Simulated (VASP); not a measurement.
Wanted: the native input for a VASP 6.6.1 run.

```yaml
Task: G0W0 quasiparticle levels
Functional: r2SCAN
Potentials_or_basis: VASP PAW PBE potentials, release 64 (Ga_d_GW, N_GW)
Cutoff: 500 eV
k_mesh: 4 × 4 × 4
Occupations: gaussian, width 0.01 eV
Spin: no spin polarisation
Dipole_correction: no
GW_scheme: G0W0
GW_iterations: 1
Cutoff_of_the_response_function: 60
Frequency_points: 48
Empty_bands: 49
Further_INCAR_settings: ALGO = EVGW0; EDIFF = 1e-08; NBANDS = 58
```

Crystal: GaN.

```xyz
2
Lattice="0.0000 2.1085 2.1085 2.1085 0.0000 2.1085 2.1085 2.1085 0.0000" Properties=species:S:1:pos:R:3 pbc="T T T"
Ga    0.0000    0.0000    0.0000
N     2.1085    2.1085    2.1085
```

These files were run (other wordings do the same):

POSCAR

```
GaN
1.0
    0.0000000000      2.1085152350      2.1085152350
    2.1085152350      0.0000000000      2.1085152350
    2.1085152350      2.1085152350      0.0000000000
Ga N
1 1
Direct
    0.0000000000      0.0000000000      0.0000000000
    0.5000000000      0.5000000000      0.5000000000
```

INCAR.step1

```
PREC = Accurate ; ENCUT = 500
EDIFF = 1E-8 ; ISMEAR = 0
SIGMA = 0.01 ; LREAL = F
LASPH = T ; NELM = 100
ALGO = Normal ; LWAVE = T
LCHARG = F ; METAGGA = R2SCAN
LMIXTAU = T
```

INCAR.step2

```
PREC = Accurate ; ENCUT = 500
EDIFF = 1E-8 ; ISMEAR = 0
SIGMA = 0.01 ; LREAL = F
LASPH = T ; NELM = 1
ALGO = Exact ; LWAVE = T
LCHARG = F ; METAGGA = R2SCAN
LMIXTAU = T ; NBANDS = 58
LOPTICS = T ; ISTART = 1
```

INCAR.step3

```
PREC = Accurate ; ENCUT = 500
EDIFF = 1E-8 ; ISMEAR = 0
SIGMA = 0.01 ; LREAL = F
LASPH = T ; ALGO = EVGW0
LWAVE = F ; LCHARG = F
METAGGA = R2SCAN ; LMIXTAU = T
NELMGW = 1 ; NBANDS = 58
ENCUTGW = 60 ; NOMEGA = 48
PRECFOCK = Fast ; ISTART = 1
NBANDSGW = 17
```

KPOINTS

```
Automatic mesh
0
Gamma
  4 4 4
```

Potentials or basis: VASP PAW PBE potentials, release 64 (Ga_d_GW, N_GW).

Launch:

```bash
$ cat potpaw_PBE.64/Ga_d_GW/POTCAR potpaw_PBE.64/N_GW/POTCAR > POTCAR
$ cp INCAR.step1 INCAR
$ mpirun -np 1 vasp_std > vasp.out
$ cp INCAR.step2 INCAR
$ mpirun -np 1 vasp_std > vasp.out
$ cp INCAR.step3 INCAR
$ mpirun -np 1 vasp_std > vasp.out
```

It gave:

```
Band gap on the k mesh, mean-field level : 1.26 eV, indirect (least direct gap 3.36 eV)
Quasiparticle gap                        : 1.82 eV
Least direct quasiparticle gap           : 3.81 eV
```

Caveat: the k points lie up to 0.65 Å⁻¹ apart; bands, screening cutoff and mesh are small and nothing is extrapolated, so the quasiparticle values aren't converged.

Run time: 83 s on 1 thread of Intel Xeon 8259CL, on a shared host, peak memory 0.18 GiB.
